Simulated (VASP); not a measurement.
Write the native input for VASP 6.6.1 that does the following.

```
Task                   : single point
Functional             : PBE
Potentials or basis    : VASP PAW PBE potentials, release 64 (Ta_pv, Si)
Cutoff                 : 520 eV
k mesh                 : 6 × 6 × 1
Occupations            : gaussian, width 0.1 eV
Spin                   : no spin polarisation
Dipole correction      : yes
Further INCAR settings : ALGO = Normal; EDIFF = 1e-06; NBANDS = 44
```

The structure of Ta6Si lies in POSCAR:

```
Ta6Si
1.0
    4.6937283334      0.0000000000      0.0000000000
   -2.3468641667      4.0648879751      0.0000000000
    0.0000000000      0.0000000000     19.9881921067
Ta Si
6 1
Direct
    0.6666666667      0.3333333333      0.2001181487
    0.3333333333      0.6666666667      0.2480516125
    0.0000000000      0.0000000000      0.2959850764
    0.6666666667      0.3333333333      0.3401842440
    0.3333333333      0.6666666667      0.3819724415
    0.0000000000      0.0000000000      0.4246603225
    0.0000000000      0.4444444444      0.4877676326
```

One way to write it, as run:

INCAR

```
PREC     = Accurate       # precision mode
ENCUT    = 520            # plane-wave cutoff, eV
EDIFF    = 1E-6           # SCF threshold, eV
ISMEAR   = 0              # smearing method
SIGMA    = 0.1            # smearing width, eV
LREAL    = F              # projectors in reciprocal space
LASPH    = T              # aspherical terms in the spheres
NELM     = 100            # most SCF steps
ALGO     = Normal         # electronic algorithm
ISIF     = 2              # what is computed and relaxed
LWAVE    = F              # write WAVECAR
LCHARG   = T              # write CHGCAR
LDIPOL   = T            
IDIPOL   = 3            
DIPOL    = 0.5 0.5 0.340
GGA      = PE             # functional
LELF     = T              # ELF
LVHAR    = T            
LVACPOTAV= T            
NBANDS   = 44             # bands
```

KPOINTS

```
Automatic mesh
0
Gamma
  6 6 1
```

Potentials or basis: VASP PAW PBE potentials, release 64 (Ta_pv, Si).

The run is started by

```console
$ cat potpaw_PBE.64/Ta_pv/POTCAR potpaw_PBE.64/Si/POTCAR > POTCAR
$ mpirun -np 1 vasp_std > vasp.out
```

It gave:

```yaml
Largest_force: 2.617 eV/Å
Band_gap_on_the_k_mesh: zero (bands 35 and 36 overlap by 0.11 eV)
```

Caveat: spin-orbit coupling is left out, which moves the levels of the heavy elements.

It took 10 min on 1 thread of Intel(R) Xeon(R) Platinum 8488C (Sapphire Rapids) (shared host), peak memory 0.62 GiB.
